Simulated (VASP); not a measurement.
# SmNb: single point with PBE

Crystal: SmNb.

```xyz
4
Lattice="3.5170 0.0000 0.0000 0.0000 3.5170 0.0000 0.0000 0.0000 8.2498" Properties=species:S:1:pos:R:3 pbc="T T T"
Sm    1.7585    0.0000    6.8088
Sm    0.0000    1.7585    1.4410
Nb    1.7585    0.0000    3.4751
Nb    0.0000    1.7585    4.7747
```

The cell was generated, and may not be a known phase.

```
Program             : VASP 6.6.1
Task                : single point
Functional          : PBE
Potentials or basis : VASP PAW PBE potentials, release 64 (Sm_3, Nb_sv), 4f in core
Cutoff              : 500 eV
k mesh              : 10 × 10 × 6
Occupations         : gaussian, width 0.1 eV
Spin                : no spin polarisation
```

```
Pressure               : 0.2 GPa
Largest force          : 0.027 eV/Å
Band gap on the k mesh : zero (bands 24 and 25 overlap by 1.18 eV)
```

Forces in eV/Å, atoms in the order of the input:
```
Sm   0.000  0.000  0.001
Sm   0.000  0.000 -0.001
Nb   0.000  0.000  0.027
Nb   0.000  0.000 -0.027
```

Stress tensor (GPa, compression positive):
```
0.13 0.00 0.00
0.00 0.13 0.00
0.00 0.00 0.22
```

Levels at points of the mesh, in eV from the Fermi level:
```tsv
k point	band 21	band 22	band 23	band 24	band 25	band 26	band 27	band 28
(0.00, 0.00, 0.00)	-2.15	-0.44	-0.14	-0.08	0.69	0.69	0.99	0.99
(0.50, 0.00, 0.00)	-1.09	-1.09	-0.23	-0.23	0.19	0.19	1.98	1.98
(0.50, 0.50, 0.00)	-1.01	-1.01	-0.93	-0.93	-0.23	-0.23	2.53	2.53
(0.00, 0.00, 0.50)	-2.03	-1.01	-0.08	0.71	0.71	0.76	0.79	0.79
(0.50, 0.00, 0.50)	-1.04	-1.04	-0.17	-0.17	0.54	0.54	1.45	1.45
(0.50, 0.50, 0.50)	-1.59	-1.59	-0.63	-0.63	0.76	0.76	1.46	1.46
```

It took 4.9 min on 1 thread of AMD EPYC 7R13 Processor (Zen 3), with other jobs on the host, peak memory 0.33 GiB.

Caveat: spin-orbit coupling is left out, which moves the levels of the heavy elements; the 4f electrons are frozen in the core, so they carry no moment and show no levels. Spin polarisation is off, so any magnetic state and its effect on volume and gap are missing.
